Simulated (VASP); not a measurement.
# Sr9Ti7O24 (a cell with a defect) in VASP: single point with PBEsol

Aim: the single point of Sr9Ti7O24 (a cell with a defect) with PBEsol.

Program: VASP 6.6.1. These are calculated values, not measurements. Logs are shortened: lines on timing, memory, paths and dates and some standing lists are left out, and cuts for length are marked.

### Step 1. The cell of the first run

The cell holds a defect, 40 atoms: a = 7.783 Å, b = 7.783 Å, c = 7.783 Å, α = 90.00°, β = 90.00°, γ = 90.00°.

### Step 2. Single point, PBEsol, collinear spin

Contents of INCAR:

```
SYSTEM = Sr9Ti7O24
PREC = Accurate ; ENCUT = 520
EDIFF = 1E-6 ; ISMEAR = -1
SIGMA = 0.05 ; LREAL = Auto
LASPH = .TRUE. ; NELM = 200
ALGO = Normal ; ISIF = 2
LWAVE = .FALSE. ; LCHARG = .TRUE.
ISPIN = 2 ; MAGMOM = 0 0 0 0 0 0 0 0 0.143 0 0 0 0 0 0 0 0.143 0.143 0 0 0 0 0 0 0.143 0 0 0 0.143 0 0 0 0.143 0 0.143 0 0 0 0 0
LORBIT = 11 ; LMAXMIX = 4
GGA = PS ; LELF = .TRUE.
LVHAR = .TRUE. ; NELECT = 319.0
ISYM = 0 ; NBANDS = 189
GGA_COMPAT = .FALSE.
```

Contents of KPOINTS:

```
Automatic mesh
0
Gamma
  1 1 1
  0.25 0.25 0.25
```

Contents of POSCAR:

```
Sr9Ti7O24
1.0
    7.7828210000      0.0000000000      0.0000000000
    0.0000000000      7.7828210000      0.0000000000
    0.0000000000      0.0000000000      7.7828210000
Sr Ti O
9 7 24
Direct
    0.9872790000      0.9858870000      0.9901240000
    0.9878520000      0.9874590000      0.5115820000
    0.9845940000      0.5040150000      0.0056290000
    0.9848730000      0.5085930000      0.5119660000
    0.4963830000      0.9857040000      0.9955480000
    0.5099480000      0.9888040000      0.5126870000
    0.4929390000      0.4937590000      0.0074470000
    0.5059980000      0.4938820000      0.5155780000
    0.2463520000      0.2465670000      0.2544380000
    0.2401570000      0.2407570000      0.7493610000
    0.2410820000      0.7504610000      0.2606380000
    0.2455380000      0.7422150000      0.7556680000
    0.7516630000      0.2388700000      0.2589370000
    0.7445600000      0.2452640000      0.7587860000
    0.7404010000      0.7432480000      0.2529060000
    0.7448660000      0.7449300000      0.7536870000
    0.2229510000      0.3147440000      0.9708320000
    0.3232390000      0.2281160000      0.5287380000
    0.2516540000      0.7103180000      0.9908020000
    0.2409280000      0.7949770000      0.4996430000
    0.7972000000      0.2411730000      0.9924200000
    0.7179190000      0.2479920000      0.5021650000
    0.7456640000      0.7561690000      0.0011840000
    0.7542980000      0.7462880000      0.5045430000
    0.9717760000      0.3207270000      0.2735380000
    0.0019140000      0.2408060000      0.7046570000
    0.9996050000      0.7158730000      0.2524710000
    0.9966290000      0.7555850000      0.7536300000
    0.5299580000      0.2228380000      0.1877890000
    0.5102100000      0.2534600000      0.7919120000
    0.5067760000      0.7969630000      0.2578700000
    0.4994460000      0.7456010000      0.7441860000
    0.2245000000      0.9723220000      0.1790780000
    0.2499140000      0.9993690000      0.7840150000
    0.3148890000      0.5293640000      0.2781190000
    0.2424470000      0.5078800000      0.7046420000
    0.7952630000      0.9997450000      0.2605240000
    0.7466590000      0.9962250000      0.7457020000
    0.7089400000      0.5101820000      0.2486340000
    0.7570390000      0.4996070000      0.7561720000
```

Potentials or basis: VASP PAW PBE potentials, release 64 (Sr_sv, Ti_sv, O).

Run with:

```console
$ cat potpaw_PBE.64/Sr_sv/POTCAR potpaw_PBE.64/Ti_sv/POTCAR potpaw_PBE.64/O/POTCAR > POTCAR
$ mpirun -np 1 vasp_std > vasp.out
```

OUTCAR:

```text
SYSTEM = Sr9Ti7O24
   PREC = Accurate
   ENCUT = 520
   EDIFF = 1E-6
   ISMEAR = -1
   LREAL = Auto
   LASPH = .TRUE.
   NELM = 200
   ISIF = 2
   ISPIN = 2
   LORBIT = 11
   GGA = PS
   NELECT = 319.0
   ISYM = 0

 ion  position               nearest neighbor table
   1  0.987  0.986  0.990-  33 2.36  21 2.48  28 2.57  37 2.58  23 2.60  34 2.60  38 2.67  27 2.93
                            19 2.97  26 2.98  17 3.15  16 3.23  14 3.30  12 3.31  10 3.36  15 3.38
   2  0.988  0.987  0.512-  37 2.46  20 2.48  26 2.48  28 2.61  24 2.61  38 2.62  22 2.92  27 2.92
                            34 2.94  33 3.18  25 3.19  18 3.22  16 3.27  13 3.33  11 3.33  10 3.34
   3  0.985  0.504  0.006-  17 2.38  21 2.51  25 2.53  27 2.53  40 2.63  19 2.63  23 2.70  28 2.77
                            39 2.86  36 3.08  26 3.11  15 3.28  16 3.29  35 3.34  14 3.35  12 3.37
   4  0.985  0.509  0.512-  25 2.36  36 2.50  26 2.57  24 2.58  27 2.59  40 2.60  28 2.69  22 2.90
                            39 2.97  20 2.99  35 3.15  16 3.23  12 3.32  15 3.32  11 3.37  14 3.37
   5  0.496  0.986  0.996-  29 2.39  31 2.52  34 2.53  33 2.56  30 2.62  23 2.64  32 2.71  38 2.75
                            19 2.87  21 3.07  37 3.11  16 3.29  12 3.30  17 3.34  15 3.34  14 3.35
   6  0.510  0.989  0.513-  18 2.37  31 2.48  20 2.58  38 2.59  22 2.59  32 2.61  24 2.68  34 2.93
                            37 2.96  30 2.99  29 3.12  16 3.23  15 3.31  14 3.31  13 3.35  12 3.39
   7  0.493  0.494  0.007-  30 2.52  39 2.52  19 2.53  35 2.54  17 2.54  29 2.55  23 2.84  32 2.84
                            40 2.84  36 3.06  31 3.06  21 3.08   9 3.33  15 3.34  12 3.36  14 3.36
   8  0.506  0.494  0.516-  35 2.39  18 2.51  36 2.53  22 2.53  39 2.61  32 2.65  40 2.71  24 2.76
                            30 2.85  31 3.10  20 3.12  16 3.27  14 3.28  29 3.32  15 3.36  12 3.37
   9  0.246  0.247  0.254-  25 2.22  33 2.22  18 2.22  35 2.27  29 2.27  17 2.28   7 3.33   3 3.45
[... 37 lines left out ...]
  39  0.709  0.510  0.249-  15 1.83  13 2.14   7 2.52   8 2.61   3 2.86   4 2.97
  40  0.757  0.500  0.756-  16 1.91  14 1.98   4 2.60   3 2.63   8 2.71   7 2.84

IMPORTANT INFORMATION: All symmetrisations will be switched off!
NOSYMM: (Re-)initialisation of all symmetry stuff for point group C_1.

----------------------------------------------------------------------------------------

                                     Primitive cell

  volume of cell :     471.4234

  direct lattice vectors                    reciprocal lattice vectors
     7.782821000  0.000000000  0.000000000     0.128488115  0.000000000  0.000000000
     0.000000000  7.782821000  0.000000000     0.000000000  0.128488115  0.000000000
     0.000000000  0.000000000  7.782821000     0.000000000  0.000000000  0.128488115

  length of vectors
     7.782821000  7.782821000  7.782821000     0.128488115  0.128488115  0.128488115

  position of ions in fractional coordinates (direct lattice)
     0.987279000  0.985887000  0.990124000
     0.987852000  0.987459000  0.511582000
     0.984594000  0.504015000  0.005629000
     0.984873000  0.508593000  0.511966000
     0.496383000  0.985704000  0.995548000
     0.509948000  0.988804000  0.512687000
[... 32 lines left out ...]
     0.708940000  0.510182000  0.248634000
     0.757039000  0.499607000  0.756172000

  ion indices of the primitive-cell ions
   primitive index   ion index
                 1           1
                 2           2
                 3           3
                 4           4
                 5           5
                 6           6
[... 32 lines left out ...]
                39          39
                40          40

----------------------------------------------------------------------------------------

 KPOINTS: Automatic mesh

Automatic generation of k-mesh.
 Grid dimensions read from file:
 generate k-points for:    1    1    1

 Generating k-lattice:

  Cartesian coordinates                     Fractional coordinates (reciprocal lattice)
     0.128488115  0.000000000  0.000000000     1.000000000  0.000000000  0.000000000
     0.000000000  0.128488115  0.000000000     0.000000000  1.000000000  0.000000000
     0.000000000  0.000000000  0.128488115     0.000000000  0.000000000  1.000000000

  Length of vectors
     0.128488115  0.128488115  0.128488115

  Shift w.r.t. Gamma in fractional coordinates (k-lattice)
     0.250000000  0.250000000  0.250000000

 Subroutine IBZKPT returns following result:
 ===========================================

 Found      4 irreducible k-points:

 Following reciprocal coordinates:
            Coordinates               Weight
  0.250000  0.250000  0.250000      2.000000
 -0.250000  0.250000  0.250000      2.000000
 -0.250000 -0.250000  0.250000      2.000000
  0.250000 -0.250000  0.250000      2.000000
   k-points           NKPTS =      4   k-points in BZ     NKDIM =      4   number of bands    NBANDS=    189
   number of dos      NEDOS =    301   number of ions     NIONS =     40
   total plane-waves  NPLWV = 216000
   dimension x,y,z NGX =    60 NGY =   60 NGZ =   60
   dimension x,y,z NGXF=   120 NGYF=  120 NGZF=  120
   ions per type =               9   7  24
   NGX,Y,Z   is equivalent  to a cutoff of  12.82, 12.82, 12.82 a.u.
   NGXF,Y,Z  is equivalent  to a cutoff of  25.63, 25.63, 25.63 a.u.
 SYSTEM =  Sr9Ti7O24
   PREC   = accura    normal or accurate (medium, high low for compatibility)
   ISTART =      0    job   : 0-new  1-cont  2-samecut
   ICHARG =      2    charge: 1-file 2-atom 10-const
   ISPIN  =      2    spin polarized calculation?
   LNONCOLLINEAR =      F non collinear calculations
   LSORBIT =      F    spin-orbit coupling
   LASPH  =      T    aspherical Exc in radial PAW
   ENCUT  =  520.0 eV  38.22 Ry    6.18 a.u.  14.47 14.47 14.47*2*pi/ulx,y,z
   NELM   =    200;   NELMIN=  2; NELMDL= -5     # of ELM steps
   EDIFF  = 0.1E-05   stopping-criterion for ELM
   LREAL  =      T    real-space projection
   EDIFFG = 0.1E-04   stopping-criterion for IOM
   NSW    =      0    number of steps for IOM
   IBRION =     -1    ionic relax: 0-MD 1-quasi-New 2-CG
   NFREE  =      0    steps in history (QN), initial steepest desc. (CG)
   ISIF   =      2    stress and relaxation
   ISYM   =      0    0-nonsym 1-usesym 2-fastsym
   POTIM  = 0.5000    time-step for ionic-motion
   TEBEG  =    0.0;   TEEND  =   0.0 temperature during run
   PSTRESS=    0.0 pullay stress
   NELECT =     319.0000    total number of electrons
   NUPDOWN=      -1.0000    fix difference up-down
   EMIN   =  10.00;   EMAX   =-10.00  energy-range for DOS
   EFERMI =   0.00;   METHOD = LEGACY
   ISMEAR =    -1;   SIGMA  =   0.05  broadening in eV -4-tet -1-fermi 0-gaus
   EFERMI_NEDOS =   21; number of points for ismear=-14 and -15
   IALGO  =     38    algorithm
   IMIX   =      4    mixing-type and parameters
     AMIX     =   0.40;   BMIX     =  1.00
     AMIX_MAG =   1.60;   BMIX_MAG =  1.00
  volume/ion in A,a.u.               =      11.79        79.53
  Fermi-wavevector in a.u.,A,eV,Ry     =   1.437258  2.716023 28.105692  2.065710
  Thomas-Fermi vector in A             =   2.556355
   LORBIT       =     11    0 simple, 1 ext, 2 COOP (PROOUT), +10 PAW based schemes
   GGA     = PS    functional components
   LHFCALC =     F    Hartree Fock is set to
   AEXX    =    0.0000 exact exchange contribution
   IVDW    =     0    specifies the selected vdW correction
   LEPSILON=     F    determine dielectric tensor
   LRPA    =     F    only Hartree local field effects (RPA)
 spin polarized calculation
  energy-cutoff  :      520.00
  volume of cell :      471.42
 maximum number of plane-waves:     12704
 NGX is ok and might be reduce to    60

 number of electron     318.9999988 magnetization       0.0484867

 number of electron     318.9999988 magnetization      -0.0005774

 Free energy of the ion-electron system (eV)
  ---------------------------------------------------
  ext. energy  EPLUGINS =         0.00000000
  ---------------------------------------------------
  free energy    TOTEN  =      -316.81267100 eV

  energy without entropy =     -316.70012625  energy(sigma->0) =     -316.75639862

 E-fermi :   3.7726     XC(G=0): -11.6122

 val. band max:        3.7609738580   @ k =   0.2500   0.2500   0.2500
 cond. band min:       6.4156206872   @ k =   0.2500  -0.2500   0.2500
 fundamental gap:      2.6546468292
 Fermi energy:         3.7726089675

 spin component 1

 k-point     1 :       0.2500    0.2500    0.2500
  band No.  band energies     occupation
      1     -52.4149      1.00000
      2     -52.1289      1.00000
      3     -52.1274      1.00000
      4     -52.1225      1.00000
      5     -51.6760      1.00000
      6     -51.6692      1.00000
[... 685 lines left out ...]
    170       7.5827      0.00000
    171       7.6094      0.00000
 Fermi energy:         3.7726089675

 spin component 2

 k-point     1 :       0.2500    0.2500    0.2500
  band No.  band energies     occupation
      1     -52.4149      1.00000
      2     -52.1288      1.00000
      3     -52.1275      1.00000
      4     -52.1225      1.00000
      5     -51.6761      1.00000
      6     -51.6692      1.00000
[... 685 lines left out ...]
    170       7.5827      0.00000
    171       7.6094      0.00000
 [bands above 171 left out]

------------------------ aborting loop because EDIFF is reached ----------------------------------------

  FORCE on cell =-STRESS in cart. coord.  units (eV):
  Direction    XX          YY          ZZ          XY          YZ          ZX
  --------------------------------------------------------------------------------------
  -------------------------------------------------------------------------------------
  Total       39.3647395     39.2201624     38.4854665     -2.1838827      2.4163058      2.5786492
  in kB      133.7848198    133.2934607    130.7965268     -7.4221336      8.2120457      8.7637850
  external PRESSURE =     132.6249358 kB  Pullay stress =       0.0000000 kB

 VOLUME and BASIS-vectors are now :
 -----------------------------------------------------------------------------
  energy-cutoff  :      520.00
  volume of cell :      471.42
      direct lattice vectors                 reciprocal lattice vectors
     7.782821000  0.000000000  0.000000000     0.128488115  0.000000000  0.000000000
     0.000000000  7.782821000  0.000000000     0.000000000  0.128488115  0.000000000
     0.000000000  0.000000000  7.782821000     0.000000000  0.000000000  0.128488115

 POSITION                                       TOTAL-FORCE (eV/Angst)
 -----------------------------------------------------------------------------------
      7.68382      7.67298      7.70596         0.039478     -0.006678      0.016213
      7.68828      7.68522      3.98155         0.019793      0.013687     -0.012824
      7.66292      3.92266      0.04381         0.005700      0.068316     -0.051346
      7.66509      3.95829      3.98454         0.081588      0.039099      0.050426
      3.86326      7.67156      7.74817        -0.048655     -0.025589     -0.004392
      3.96883      7.69568      3.99015         0.019498     -0.062959      0.016769
[... 32 lines left out ...]
      5.51755      3.97066      1.93507         0.015597     -0.188600     -0.007901
      5.89190      3.88835      5.88515        -0.003710     -0.045684     -0.026200
 -----------------------------------------------------------------------------------
    total drift:                                0.024326      0.014302      0.002538

  FREE ENERGIE OF THE ION-ELECTRON SYSTEM (eV)
  ---------------------------------------------------
  free  energy   TOTEN  =      -316.8126709991 eV

  energy  without entropy=     -316.7001262502  energy(sigma->0) =     -316.75639862

 total charge

# of ion       s       p       d       tot
------------------------------------------
    1        2.008   5.786   0.277   8.070
    2        2.006   5.777   0.267   8.050
    3        2.007   5.785   0.272   8.065
    4        2.007   5.785   0.274   8.067
    5        2.007   5.784   0.270   8.062
    6        2.007   5.785   0.274   8.067
[... 32 lines left out ...]
   39        1.566   3.471   0.000   5.037
   40        1.560   3.496   0.000   5.056
--------------------------------------------------
tot         71.395 180.178  15.796 267.369

 magnetization (x)

# of ion       s       p       d       tot
------------------------------------------
    1       -0.000  -0.000   0.000  -0.000
    2       -0.000  -0.000  -0.000  -0.000
    3       -0.000  -0.000   0.000  -0.000
    4       -0.000  -0.000   0.000  -0.000
    5       -0.000   0.000   0.000  -0.000
    6        0.000   0.000   0.000   0.000
[... 32 lines left out ...]
   39        0.000  -0.000   0.000  -0.000
   40        0.000   0.000   0.000   0.000
--------------------------------------------------
tot          0.000  -0.000   0.000  -0.000
```

Run time: 1.7 h. Hardware: 1 thread of Intel Xeon 8259CL, shared host; peak memory 0.92 GiB.

Results:

```
Free energy                                           : -316.8127 eV
Largest force                                         : 0.214 eV/Å
Net moment                                            : 0.00 μB per cell
Valence electrons inside the program's atomic spheres : Sr 8.07, 8.05, 8.06, 8.39 (each value once); Ti 10.52, 10.51, 10.44 (each value once); O 5.05, 5.07, 5.03, 5.04, 5.06 (each value once)
```

Forces on the atoms (eV/Å):
```
Sr   0.039 -0.007  0.016
Sr   0.020  0.014 -0.013
Sr   0.006  0.068 -0.051
Sr   0.082  0.039  0.050
Sr  -0.049 -0.026 -0.004
Sr   0.019 -0.063  0.017
Sr  -0.005 -0.003 -0.038
Sr  -0.044  0.071  0.041
Sr  -0.016 -0.067 -0.006
Ti   0.006  0.160  0.099
Ti   0.047  0.009 -0.025
Ti   0.014 -0.092 -0.038
Ti  -0.078 -0.077 -0.031
Ti   0.053  0.036  0.031
Ti   0.064  0.191  0.073
Ti   0.005 -0.004  0.047
O    0.041 -0.043 -0.041
O   -0.029 -0.043  0.032
O    0.020 -0.003  0.058
O    0.019  0.041  0.047
O   -0.010  0.023  0.096
O    0.008  0.043 -0.039
O   -0.026  0.007  0.006
O    0.002 -0.014 -0.065
O    0.000  0.038  0.009
O   -0.096 -0.033 -0.005
O   -0.125 -0.013 -0.008
O   -0.035 -0.005 -0.024
O    0.015  0.013 -0.019
O   -0.011 -0.039 -0.038
O    0.043  0.008 -0.036
O    0.019 -0.010  0.009
O    0.065 -0.079  0.038
O   -0.005 -0.031 -0.038
O   -0.028  0.054 -0.037
O    0.000  0.010 -0.022
O   -0.024  0.039 -0.051
O   -0.017  0.022 -0.004
O    0.016 -0.189 -0.008
O   -0.004 -0.046 -0.026
```

Levels at points of the mesh, in eV from the Fermi level:
Spin up:
```csv
k point,band 158,band 159,band 160,band 161,band 162,band 163
"(0.25, 0.25, 0.25)",-0.19,-0.10,-0.01,2.64,2.68,2.75
```
Spin down:
```
           k point  band 158  band 159  band 160  band 161  band 162  band 163
(0.25, 0.25, 0.25)     -0.19     -0.10     -0.01      2.64      2.68      2.75
```

Caveat: the cell carries a net charge on a neutralising background, which shifts energy and pressure; the cell is charged against a uniform background, so pressure and absolute levels hang on convention; the PAW data sets were made with another functional, which shifts forces and pressure a little.
